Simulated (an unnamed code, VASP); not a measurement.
## One calculation of PbO2, two programs

```
Pb O
1.0
     3.15001    0.00000    0.00000
     0.00000    3.15001    0.00000
     0.00000    0.00000   11.63503
Pb O
2 4
Direct
  0.00000 0.00000 0.50000
  0.50000 0.50000 0.00000
  0.00000 0.50000 0.89039
  0.00000 0.50000 0.39039
  0.50000 0.00000 0.60961
  0.50000 0.00000 0.10961
```

Alike in both runs: task relaxation of cell and atoms; functional PBE; k mesh 6 × 6 × 2; occupations gaussian, width 0.1 eV; no spin polarisation.

```csv
,VASP,unnamed code
version,VASP 6.6.1,unnamed code
potentials or method,"VASP PAW PBE potentials, release 64 (Pb_d, O), cutoff 600 eV","scalar-relativistic, plane waves, PAW"
valence electrons in the cell,52,52
```

The unnamed code gave:

| Quantity | Value |
| --- | --- |
| gap on the k mesh at the Fermi level, each at its own relaxed structure (eV) | none |
| relaxed volume (Å³/atom) | 13.72 |
| relaxed cell length with the largest relative difference (Å) | 5.792 |

Which values does VASP return?

gap on the k mesh at the Fermi level, each at its own relaxed structure (eV): none; relaxed volume (Å³/atom): 13.76; relaxed cell length with the largest relative difference (Å): 5.834.

A gap of «none» marks a metal or a gap that the smearing closes.

Spin-orbit coupling is off throughout. Noted on VASP's run: the volume moved by over 15 %.

Time and hardware:

|  | VASP | unnamed code |
| --- | --- | --- |
| wall time | not given | 185 s |
| run on | 1 core | 1 thread |
| processor | Intel Xeon 6975P-C (Granite Rapids) | Arm Neoverse N1 |
| launch command | `mpirun -np 1 vasp_std > vasp.out` | `dft run input.yaml --threads 1 --pin off --max-ram 2560MiB --backend cpu --events-out ev --progress --plain --runs-dir out` |

Each time is that of a single run on a host shared with other jobs, which can slow it. The unnamed code's time covers its whole relaxation, of 21 steps. The unnamed code was a development build.
